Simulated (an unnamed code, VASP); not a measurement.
Ni in VASP and in the unnamed code

File INCAR:

```
SYSTEM = Ni
  PREC = Accurate
  ENCUT = 520
  EDIFF = 1E-8
  ISMEAR = 0
  SIGMA = 0.05
  LREAL = .False.
  LASPH = .True.
  NELM = 150
  ALGO = Fast
  ISIF = 2
  LWAVE = .False.
  LCHARG = .False.
  ISPIN = 2
  MAGMOM = 0.72
  LORBIT = 11
  LMAXMIX = 4
  GGA = CA
  LEFG = .True.
  NBANDS = 15
```

KPOINTS

```
Automatic mesh
0
Gamma
  22 22 22
  0 0 0
```

Contents of POSCAR:

```
Ni
1.0
    0.0000000000      1.7619350000      1.7619350000
    1.7619350000      0.0000000000      1.7619350000
    1.7619350000      1.7619350000      0.0000000000
Ni
1
Direct
    0.0000000000      0.0000000000      0.0000000000
```

Input for the unnamed code:

```yaml
crystal:
  lattice:
    - [0.0, 1.761935, 1.761935]
    - [1.761935, 0.0, 1.761935]
    - [1.761935, 1.761935, 0.0]
  atoms:
    - { symbol: Ni, position: [0.0, 0.0, 0.0], spin: 0.72 }
basis:
  ecutwfc: 420
  ecutrho_ratio: 4
kpoints:
  mp_grid: { grid: [22, 22, 22] }
hamiltonian:
  xc: lda
scf:
  occupations: { method: gaussian, width: 0.05 }
output:
  forces: true
  stress: true
  eigenvalues: true
  populations: true
  efg: { contact_densities: true, quadrupole_moments_barn: { Ni: 0.162 } }
magnetization:
  spin_polarized: true
```

Alike in both runs: task electric field gradients; functional LDA; k mesh 22 × 22 × 22; occupations gaussian, width 0.05 eV; collinear spin.

|  | VASP | unnamed code |
| --- | --- | --- |
| version | VASP 6.6.1 | unnamed code |
| potentials or method | VASP PAW LDA potentials, release 64 (Ni) | scalar-relativistic, plane waves, PAW |
| plane-wave cutoff (eV) | 520 | 420 |
| valence electrons in the cell | 10 | 18 |

|  | VASP | unnamed code | unnamed code less VASP |
| --- | --- | --- | --- |
| gap on the k mesh at the Fermi level (eV) | none | none | - |
| pressure (GPa) | -17.6 | -17.8 | -0.20 |
| net moment per atom (μB) | 0.63 | 0.64 | +0.013 |
| size of the moment on the site where the two differ most (μB) | 0.64 | 0.67 | +0.038 |

LDA's correlation is that of Perdew and Zunger in VASP and of Perdew and Wang (1992) in the unnamed code. Site moments also hang on the region over which each program counts them. A gap of «none» marks a metal or a gap that the smearing closes. VASP's potentials hold 10 valence electrons a cell and the unnamed code's 18, so a difference there can come from the potentials and not from the codes.

Run times:

- unnamed code: 7 s of wall time on 1 thread of an Intel Xeon 6975P-C (Granite Rapids), started by `dft run input.yaml --threads 1 --pin off --max-ram 2560MiB --backend cpu --events-out ev --progress --plain --runs-dir out`.

Each run was timed once on a shared host, so it is rough. A run may also have computed things that aren't shown. The unnamed code was a development build. These times show the scale of the cost.
